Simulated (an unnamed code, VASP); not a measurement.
## CrO2: VASP beside the unnamed code

```
CELL_PARAMETERS angstrom
4.43569 0.00000 0.00000
0.00000 4.43569 0.00000
0.00000 0.00000 2.92669
ATOMIC_POSITIONS crystal
Cr 0.00000 0.00000 0.00000
Cr 0.50000 0.50000 0.50000
O 0.30100 0.30100 0.00000
O 0.19900 0.80100 0.50000
O 0.69900 0.69900 0.00000
O 0.80100 0.19900 0.50000
```

Alike in both runs: task relaxation of cell and atoms; functional PBE; k mesh 4 × 4 × 6; occupations gaussian, width 0.05 eV; collinear spin.

|  | VASP | unnamed code |
| --- | --- | --- |
| version | VASP 6.6.1 | unnamed code |
| potentials or method | VASP PAW PBE potentials, release 64 (Cr_pv, O) | scalar-relativistic, plane waves, PAW |
| plane-wave cutoff (eV) | 600 | 420 |
| valence electrons in the cell | 48 | 52 |

|  | VASP | unnamed code | unnamed code less VASP |
| --- | --- | --- | --- |
| gap on the k mesh at the Fermi level, each at its own relaxed structure (eV) | none | none | - |
| net moment per atom (μB) | 0.67 | 0.67 | 0.000 |
| size of the moment on the site where the two differ most (μB) | 2.11 | 1.75 | -0.356 |
| relaxed volume (Å³/atom) | 9.63 | 9.62 | -0.009 |
| relaxed length of the cell vector where the two differ most in proportion (Å) | 4.447 | 4.445 | -0.0020 |

Site moments also hang on the region over which each program counts them. A gap of «none» marks a metal or a gap that the smearing closes. VASP's potentials hold 48 valence electrons a cell and the unnamed code's 52, so a difference there can come from the potentials and not from the codes.

Cost of the runs:

|  | VASP | unnamed code |
| --- | --- | --- |
| wall time | not given | 7.3 s |
| run on | 1 core | 4 threads |
| processor | Intel Xeon 6975P-C (Granite Rapids) | Arm Neoverse V1 |
| launch command | `mpirun -np 1 vasp_std > vasp.out` | `dft run input.yaml --threads 4 --pin off --max-ram 7168MiB --backend cpu --events-out ev --progress --plain --runs-dir out` |

Each time is that of a single run on a shared host, so it is rough. The unnamed code's time covers its whole relaxation, of 4 steps. The unnamed code was a development build.
